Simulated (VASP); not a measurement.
# W2AuN3 (R-3m) in VASP: a series of runs, part 2 of 2

VASP 6.6.1. The steps go on from the part before.

## 3. Single point, PBE

This run uses another cell than the first one, of 12.43 Å³/atom.

The input, INCAR:

```
SYSTEM = W2AuN3
  ALGO = Normal
  EDIFF = 1E-6
  ENCUT = 700
  GGA = PE
  GGA_COMPAT = .FALSE.
  ISIF = 2
  ISMEAR = 0
  LASPH = .TRUE.
  LCHARG = .FALSE.
  LREAL = .FALSE.
  LWAVE = .FALSE.
  NBANDS = 40
  NELM = 120
  PREC = Accurate
  SIGMA = 0.15
```

The input, KPOINTS:

```
k-points
0
G
  3 3 3
  0 0 0
```

The input, POSCAR:

```
W2AuN3
1.0
    2.6396275428      1.5239896724      3.0906541434
   -2.6396275428      1.5239896724      3.0906541434
    0.0000000000     -3.0479793448      3.0906541434
W Au N
2 1 3
Direct
    0.1849147061      0.1849147061      0.1849147061
    0.8150852939      0.8150852939      0.8150852939
    0.5000000000      0.5000000000      0.5000000000
    0.5000000000      0.5000000000      0.0000000000
    0.0000000000      0.5000000000      0.5000000000
    0.5000000000      0.0000000000      0.5000000000
```

Potentials or basis: VASP PAW PBE potentials, release 64 (W_sv, Au_sv_GW, N).

Started as:

```sh
cat potpaw_PBE.64/W_sv/POTCAR potpaw_PBE.64/Au_sv_GW/POTCAR potpaw_PBE.64/N/POTCAR > POTCAR
mpirun -np 1 vasp_std > vasp.out
```

OUTCAR:

```text
SYSTEM = W2AuN3
   EDIFF = 1E-6
   ENCUT = 700
   GGA = PE
   ISIF = 2
   ISMEAR = 0
   LASPH = .TRUE.
   LREAL = .FALSE.
   NELM = 120
   PREC = Accurate

 ion  position               nearest neighbor table
   1  0.185  0.185  0.185-   5 2.05   6 2.05   4 2.05   3 2.92   3 3.05   3 3.05   3 3.05   2 3.07
                             2 3.07   2 3.07   2 3.43
   2  0.815  0.815  0.815-   5 2.05   6 2.05   4 2.05   3 2.92   3 3.05   3 3.05   3 3.05   1 3.07
                             1 3.07   1 3.07   1 3.43
   3  0.500  0.500  0.500-   5 2.17   6 2.17   6 2.17   5 2.17   4 2.17   4 2.17   1 2.92   2 2.92
                             2 3.05   1 3.05   2 3.05   1 3.05   2 3.05   1 3.05
   4  0.500  0.500  0.000-   1 2.05   2 2.05   3 2.17   3 2.17
   5  0.000  0.500  0.500-   1 2.05   2 2.05   3 2.17   3 2.17
   6  0.500  0.000  0.500-   1 2.05   2 2.05   3 2.17   3 2.17

  LATTYP: Found a trigonal (rhomboedric) cell.
 ALAT       =     4.3407742536
 COS(alpha) =     0.2604272563

  Lattice vectors:

 A1 = (   2.6396275428,   1.5239896724,   3.0906541434)
[... 168 lines left out ...]

 val. band max:        9.0540380357   @ k =   0.3333   0.3333   0.0000
 cond. band min:       9.4001658687   @ k =   0.3333   0.3333   0.3333
 fundamental gap:      0.3461278330
 Fermi energy:         9.2555625446

 k-point     1 :       0.0000    0.0000    0.0000
  band No.  band energies     occupation
      1     -98.3790      2.00000
      2     -65.8161      2.00000
      3     -65.7952      2.00000
      4     -49.8390      2.00000
      5     -49.6354      2.00000
      6     -49.6354      2.00000
[... 247 lines left out ...]
     39      12.6278      0.00000
     40      13.7073      0.00000

------------------------ aborting loop because EDIFF is reached ----------------------------------------

  FORCE on cell =-STRESS in cart. coord.  units (eV):
  Direction    XX          YY          ZZ          XY          YZ          ZX
  --------------------------------------------------------------------------------------
  -------------------------------------------------------------------------------------
  Total        0.0514777      0.0514777      0.3680544      0.0000000      0.0000000      0.0000000
  in kB        1.1056127      1.1056127      7.9048984      0.0000000      0.0000000      0.0000000
  external PRESSURE =       3.3720413 kB  Pullay stress =       0.0000000 kB

 VOLUME and BASIS-vectors are now :
 -----------------------------------------------------------------------------
  energy-cutoff  :      700.00
  volume of cell :       74.60
      direct lattice vectors                 reciprocal lattice vectors
     2.639627543  1.523989672  3.090654143     0.189420663  0.109362071  0.107852033
    -2.639627543  1.523989672  3.090654143    -0.189420663  0.109362071  0.107852033
     0.000000000 -3.047979345  3.090654143     0.000000000 -0.218724142  0.107852033

 POSITION                                       TOTAL-FORCE (eV/Angst)
 -----------------------------------------------------------------------------------
      0.00000      0.00000      1.71452        -0.000000      0.000000     -0.082312
      0.00000      0.00000      7.55744        -0.000000     -0.000000      0.082312
      0.00000      0.00000      4.63598         0.000000      0.000000      0.000000
      0.00000      1.52399      3.09065        -0.000000      0.000000     -0.000000
     -1.31981     -0.76199      3.09065         0.000000      0.000000     -0.000000
      1.31981     -0.76199      3.09065         0.000000      0.000000     -0.000000
 -----------------------------------------------------------------------------------
    total drift:                               -0.000000      0.000000      0.000000

  FREE ENERGIE OF THE ION-ELECTRON SYSTEM (eV)
  ---------------------------------------------------
  free  energy   TOTEN  =       -45.7197811495 eV

  energy  without entropy=      -45.7139436597  energy(sigma->0) =      -45.71686240
```

OSZICAR:

```text
N       E                     dE             d eps       ncg     rms          rms(c)
DAV:   1     0.123037928026E+04    0.12304E+04   -0.39815E+04   480   0.238E+03
DAV:   2     0.691959803427E+02   -0.11612E+04   -0.11143E+04   664   0.881E+02
DAV:   3    -0.537331326172E+02   -0.12293E+03   -0.11656E+03   816   0.278E+02
DAV:   4    -0.583623181593E+02   -0.46292E+01   -0.44456E+01   680   0.468E+01
DAV:   5    -0.586896016043E+02   -0.32728E+00   -0.32449E+00   680   0.135E+01    0.411E+01
DAV:   6    -0.487859376904E+02    0.99037E+01   -0.89598E+01   872   0.125E+02    0.587E+01
DAV:   7    -0.462828544227E+02    0.25031E+01   -0.79859E+00   752   0.400E+01    0.249E+01
DAV:   8    -0.458426547991E+02    0.44020E+00   -0.57099E+00   832   0.383E+01    0.380E+00
DAV:   9    -0.457366591347E+02    0.10600E+00   -0.67926E-01   816   0.113E+01    0.247E+00
DAV:  10    -0.457197303121E+02    0.16929E-01   -0.11766E-01   808   0.268E+00    0.480E-01
DAV:  11    -0.457197515388E+02   -0.21227E-04   -0.96369E-03   696   0.809E-01    0.139E-01
DAV:  12    -0.457197788703E+02   -0.27331E-04   -0.53849E-04   728   0.208E-01    0.780E-02
DAV:  13    -0.457197848431E+02   -0.59728E-05   -0.53971E-05   760   0.822E-02    0.148E-02
DAV:  14    -0.457197814536E+02    0.33895E-05   -0.10752E-05   648   0.231E-02    0.108E-02
DAV:  15    -0.457197811495E+02    0.30410E-06   -0.80043E-07   352   0.209E-02
   1 F= -.45719781E+02 E0= -.45716862E+02  d E =-.583749E-02
```

Wall time 47 s (1 thread of AMD EPYC 7R32 (Zen 2), shared host); peak memory 0.23 GiB.

Results:

```yaml
Free_energy: -45.7198 eV
Pressure: 0.3 GPa
Largest_force: 0.082 eV/Å
Band_gap_on_the_k_mesh: zero (bands 31 and 32 overlap by 1.68 eV)
```

Forces on the atoms (eV/Å):
```
W    0.000  0.000 -0.082
W    0.000  0.000  0.082
Au   0.000  0.000  0.000
N    0.000  0.000  0.000
N    0.000  0.000  0.000
N    0.000  0.000  0.000
```

Stress tensor (GPa, compression positive):
```
0.11 0.00 0.00
0.00 0.11 0.00
0.00 0.00 0.79
```

Levels at points of the mesh, in eV from the Fermi level:
| k point | band 27 | band 28 | band 29 | band 30 | band 31 | band 32 | band 33 | band 34 | band 35 | band 36 |
| --- | --- | --- | --- | --- | --- | --- | --- | --- | --- | --- |
| (0.00, 0.00, 0.00) | -2.20 | -2.20 | -1.57 | -1.57 | -1.55 | -1.32 | -0.88 | 1.79 | 1.79 | 2.19 |

Caveat: the k points lie up to 0.51 Å⁻¹ apart, too coarse for converged energies and pressures of a metal; spin-orbit coupling is left out, which moves the levels of the heavy elements.

The gap in the log of VASP goes by the Fermi energy; the results here count the filled bands.